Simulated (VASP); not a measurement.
Runs of VASP 6.6.1 on Ti. Symmetry: P6_3/mmc, No. 194, hexagonal system. The conventional cell has a = 2.936 Å, b = 2.936 Å, c = 4.642 Å, α = 90.00°, β = 90.00°, γ = 120.00°. Within 3.8 Å of Ti (site symmetry -6m2) lie 12 Ti at 2.87 to 2.94 Å. 

| smearing | gap on the mesh (eV) | pressure (GPa) |
| --- | --- | --- |
| gaussian 0.03 eV | none | 0.2 |
| gaussian 1 eV | none | 3.7 |
| gaussian 0.3 eV | none | (a) |
| methfessel-paxton 0.01 eV | none | 0.2 |
| methfessel-paxton 0.1 eV | none | 0.3 |

Alike in all rows: task single point; level r2SCAN; potentials or basis VASP PAW PBE potentials, release 64 (Ti_sv); no spin polarisation; cell as given; k mesh 12 × 12 × 7; cutoff (eV) 520.

Question: Estimate the missing entries.

Answer: (a) 0.4.

Caveats: the PAW data sets were made with another functional, which shifts forces and pressure a little; so wide a smearing shifts energies and pressures (at least some runs); the cell stands under pressure (at least some runs).

A gap of «none» marks levels without a gap at the run's occupations.

Time and hardware: 5 timed runs behind this (r2SCAN single point; inputs of 2 atoms) took 83 s to 2.8 min of wall time each (median 87 s), on one MPI rank of Intel Xeon 8481C. Launch command: `mpirun -np 1 vasp_std > vasp.out`. The hosts were shared with other jobs.
